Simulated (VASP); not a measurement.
Write the native input for VASP 6.6.1 that does the following.

```
Task                   : single point
Functional             : LDA
Potentials or basis    : VASP PAW LDA potentials, release 64 (Ta_pv)
Cutoff                 : 500 eV
k mesh                 : 18 × 18 × 18
Occupations            : gaussian, width 0.2 eV
Spin                   : no spin polarisation
Dipole correction      : no
Further INCAR settings : ALGO = Normal; EDIFF = 1e-06; NBANDS = 12
```

The structure of Ta lies in POSCAR:

```
Ta
1.0
   -1.6450000000      1.6450000000      1.6450000000
    1.6450000000     -1.6450000000      1.6450000000
    1.6450000000      1.6450000000     -1.6450000000
Ta
1
Direct
    0.0000000000      0.0000000000      0.0000000000
```

The input as run:

INCAR

```
SYSTEM = Ta
PREC = Accurate ; ENCUT = 500
EDIFF = 1E-6 ; ISMEAR = 0
SIGMA = 0.2 ; LREAL = .False.
LASPH = .True. ; NELM = 120
ALGO = Normal ; ISIF = 2
LWAVE = .False. ; LCHARG = .False.
NBANDS = 12 ; GGA_COMPAT = .False.
```

KPOINTS

```
regular mesh
0
Gamma
  18 18 18
  0 0 0
```

Potentials or basis: VASP PAW LDA potentials, release 64 (Ta_pv).

Launch:

```console
$ cat potpaw_LDA.64/Ta_pv/POTCAR > POTCAR
$ mpirun -np 1 vasp_std > vasp.out
```

Results of the run:

- Pressure: -6.2 GPa
- Band gap on the k mesh: zero (an odd number of electrons rules out a gap without spin polarisation)

Caveat: the cell stands under tension; spin-orbit coupling is left out, which moves the levels of the heavy elements.

It took 13 s on 1 thread of Intel Xeon 8481C (shared host), peak memory 0.16 GiB.
